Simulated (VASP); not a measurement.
Crystal: Ni.

```
CELL_PARAMETERS angstrom
2.49176 0.00000 0.00000
-1.24588 2.15792 0.00000
0.00000 0.00000 4.06904
ATOMIC_POSITIONS crystal
Ni 0.33333 0.66667 0.25000
Ni 0.66667 0.33333 0.75000
```

This isn't the form of Ni at room conditions, which is fcc.

```yaml
Program: VASP 6.6.1
Task: relaxation of cell and atoms
Functional: BLYP
Potentials_or_basis: VASP PAW PBE potentials, release 64 (Ni)
Cutoff: 600 eV
k_mesh: 14 × 14 × 8
Occupations: fermi-dirac, width 0.05 eV
Spin: collinear spin, antiferromagnetic start
Starting_moments: "[0.8, -0.8] μB"
```

At the start: pressure 8.4 GPa; volume 10.94 Å³/atom.

**Question.** Where does the relaxation end?

**Answer.** Over 6 steps the energy falls by 13.6 meV/atom and the volume is 11.44 Å³/atom (+4.5 %); space group P6_3/mmc (No. 194, to 0.1 Å) before and after; moment 0.00 μB per cell.

The path:
```csv
step,energy change (eV),largest force (eV/Å),pressure (GPa),volume (Å³)
1,0.0000,0.0000,8.40,21.88
2,-0.0116,0.0000,-5.56,23.74
3,-0.0263,0.0000,-0.18,22.91
4,-0.0263,0.0000,-0.06,22.89
5,-0.0269,0.0000,0.02,22.88
6,-0.0271,0.0000,0.10,22.87
```

Final structure:
```
Ni
1.0
     2.51590    0.00000    0.00000
    -1.25795    2.17883    0.00000
     0.00000    0.00000    4.17292
Ni
2
Direct
  0.33333 0.66667 0.25000
  0.66667 0.33333 0.75000
```

Caveat: the PAW data sets were made with another functional, which shifts forces and pressure a little.

Timing: the BLYP cell relaxation behind this (2 atoms in its input) took 10 min of wall time on one MPI rank of Intel Xeon 8259CL. Command: `mpirun -np 1 vasp_std > vasp.out`. The host was shared with other jobs.
